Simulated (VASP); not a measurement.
Wanted: the native input for a VASP 6.6.1 run.

- Task: relaxation of cell and atoms
- Functional: PBE
- Potentials or basis: VASP PAW PBE potentials, release 64 (Cd, Te)
- Cutoff: 600 eV
- k mesh: 12 × 12 × 4
- Occupations: gaussian, width 0.1 eV
- Spin: no spin polarisation
- Dipole correction: no
- Further INCAR settings: ALGO = Normal; EDIFF = 1e-07; IBRION = 2; EDIFFG = -0.01; NSW = 100; ISIF = 3

The structure of Cd2Te3 lies in POSCAR:

```
Cd2Te3
1.0
    4.2470007083      0.0000000000      0.0000000000
   -2.1235003542      3.6780105033      0.0000000000
    0.0000000000      0.0000000000      9.4987585568
Cd Te
2 3
Direct
    0.3333333333      0.6666666667      0.1943224120
    0.6666666667      0.3333333333      0.8056775880
    0.0000000000      0.0000000000      0.0000000000
    0.3333333333      0.6666666667      0.6298807573
    0.6666666667      0.3333333333      0.3701192427
```

These files were run (other wordings do the same):

INCAR

```
SYSTEM = Cd2Te3
PREC = Accurate
ENCUT = 600
EDIFF = 1E-7
ISMEAR = 0
SIGMA = 0.1
LREAL = .FALSE.
LASPH = .TRUE.
NELM = 100
ALGO = Normal
ISIF = 3
LWAVE = .FALSE.
LCHARG = .FALSE.
GGA = PE
IBRION = 2
NSW = 100
EDIFFG = -0.01
```

KPOINTS

```
Automatic mesh
0
G
  12 12 4
  0 0 0
```

Potentials or basis: VASP PAW PBE potentials, release 64 (Cd, Te).

Run with:

```sh
$ cat potpaw_PBE.64/Cd/POTCAR potpaw_PBE.64/Te/POTCAR > POTCAR
$ mpirun -np 1 vasp_std > vasp.out
```

Results of the run:

The relaxed volume is 29.81 Å³/atom and the relaxed cell is a = 4.264 Å, b = 4.264 Å, c = 9.465 Å, α = 90.00°, β = 90.00°, γ = 120.00°. The space group after relaxing (to 0.1 Å) is P-3m1 (No. 164) and the energy gained by relaxing is 0.3 meV/atom. The ionic steps are 8 and the pressure after relaxing is 0.0 GPa. The band gap on the k mesh is zero (bands 21 and 22 overlap by 1.64 eV).

Caveat: spin-orbit coupling is left out, which moves the levels of the heavy elements.

Run time: 11 min on 1 thread of AMD EPYC 9R45 96-Core Processor (Zen 5), on a shared host, peak memory 0.49 GiB.
